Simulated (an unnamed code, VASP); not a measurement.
Two plane-wave programs on BN

```
B N
1.0
     2.46768    0.00000    0.00000
    -1.23384    2.13708    0.00000
     0.00000    0.00000    6.28790
B N
2 2
Direct
  0.33333 0.66667 0.25000
  0.66667 0.33333 0.75000
  0.33333 0.66667 0.75000
  0.66667 0.33333 0.25000
```

Alike in both runs: task single point; functional LDA; k mesh 12 × 12 × 4; occupations gaussian, width 0.05 eV; no spin polarisation.

|  | VASP | unnamed code |
| --- | --- | --- |
| version | VASP 6.6.1 | unnamed code |
| potentials or method | VASP PAW LDA potentials, release 64 (B, N), cutoff 520 eV | scalar-relativistic, plane waves, PAW |
| valence electrons in the cell | 16 | 16 |

|  | VASP | unnamed code | unnamed code less VASP |
| --- | --- | --- | --- |
| gap on the k mesh at the Fermi level (eV) | 4.02 | 4.03 | +0.013 |
| least direct gap on the mesh (eV) | 4.41 | 4.43 | +0.012 |
| pressure (GPa) | 7.9 | 7.3 | -0.66 |
| traceless stress, the component that is largest in VASP (GPa) | -6.90 | -6.07 | +0.838 |

LDA's correlation is that of Perdew and Zunger in VASP and of Perdew and Wang (1992) in the unnamed code.

Cost of the runs:

|  | VASP | unnamed code |
| --- | --- | --- |
| wall time | not given | 1.1 s |
| run on | 1 core | 1 thread |
| processor | AMD EPYC 9R45 (Zen 5) | Intel Xeon 6975P-C (Granite Rapids) |
| launch command | `mpirun -np 1 vasp_std > vasp.out` | `dft run input.yaml --threads 1 --pin off --max-ram 2048MiB --backend cpu --events-out ev --progress --plain --runs-dir out` |

Each time is that of a single run on a shared host, so it is rough. A time includes anything else that the run computed. The unnamed code was a development build. These times show the scale of the cost.
